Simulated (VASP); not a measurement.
The system is HfH5.

```
Hf H
1.0
     4.47423    0.00000    0.00000
    -2.23712    3.87480    0.00000
     0.00000    0.00000    4.11186
Hf H
1 5
Direct
  0.00000 0.00000 0.50000
  0.66667 0.33333 0.50000
  0.31656 0.00000 0.00000
  0.68344 0.68344 0.00000
  0.00000 0.31656 0.00000
  0.33333 0.66667 0.50000
```

The cell was generated, and may not be a known phase.

| Quantity | Value |
| --- | --- |
| Program | VASP 6.6.1 |
| Task | relaxation of cell and atoms |
| Functional | PBE |
| Potentials or basis | VASP PAW PBE potentials, release 64 (Hf_pv, H) |
| Cutoff | 600 eV |
| k mesh | 6 × 6 × 4 |
| Occupations | gaussian, width 0.1 eV |
| Spin | no spin polarisation |

At the start: pressure -25.4 GPa; volume 11.88 Å³/atom.

How do energy, volume and symmetry change on relaxing?

Over 11 steps the energy falls by 754.1 meV/atom and the volume is 6.36 Å³/atom (-46.5 %); space group P-62m (No. 189, to 0.1 Å) before and after.

Step by step:
| step | energy change (eV) | largest force (eV/Å) | pressure (GPa) | volume (Å³) |
| --- | --- | --- | --- | --- |
| 1 | 0.0000 | 1.0186 | -25.41 | 71.29 |
| 2 | -3.0708 | 0.6934 | -23.20 | 53.52 |
| 3 | -4.3128 | 0.0758 | -10.38 | 43.19 |
| 4 | -4.3842 | 0.4066 | 2.46 | 38.86 |
| 5 | -4.4090 | 0.2258 | -2.54 | 40.28 |
| 6 | -4.4064 | 0.2873 | -0.85 | 39.77 |
| 7 | -4.4977 | 0.2072 | -0.03 | 38.69 |
| 8 | -4.5186 | 0.1525 | 1.08 | 37.89 |
| 9 | -4.5226 | 0.0755 | -0.44 | 38.22 |
| 10 | -4.5228 | 0.0578 | -0.76 | 38.30 |
| 11 | -4.5246 | 0.0389 | -0.46 | 38.17 |

Final structure:
```cif
data_structure
_symmetry_space_group_name_H-M 'P 1'
_symmetry_Int_Tables_number 1
_cell_length_a 3.6789
_cell_length_b 3.6789
_cell_length_c 3.2563
_cell_angle_alpha 90.000
_cell_angle_beta 90.000
_cell_angle_gamma 120.000
_cell_volume 38.17
loop_
_atom_site_label
_atom_site_type_symbol
_atom_site_fract_x
_atom_site_fract_y
_atom_site_fract_z
_atom_site_occupancy
Hf1 Hf 0.00000 0.00000 0.50000 1
H1 H 0.66667 0.33333 0.50000 1
H2 H 0.30535 0.00000 0.00000 1
H3 H 0.69465 0.69465 0.00000 1
H4 H 0.00000 0.30535 0.00000 1
H5 H 0.33333 0.66667 0.50000 1
```

Caveat: the k points lie up to 0.48 Å⁻¹ apart in the final cell, too coarse for converged energies and pressures of a metal; the volume moved by over 15 % at a fixed basis, so the end points are rough; an odd number of electrons without spin polarisation forces a metal; a magnetic or distorted state may lie lower.

Timing: the PBE cell relaxation behind this (6 atoms in its input) took 82 s on one MPI rank of Intel Xeon 6975P-C (Granite Rapids). Command: `mpirun -np 1 vasp_std > vasp.out`. The host was shared with other jobs, which can slow a run.
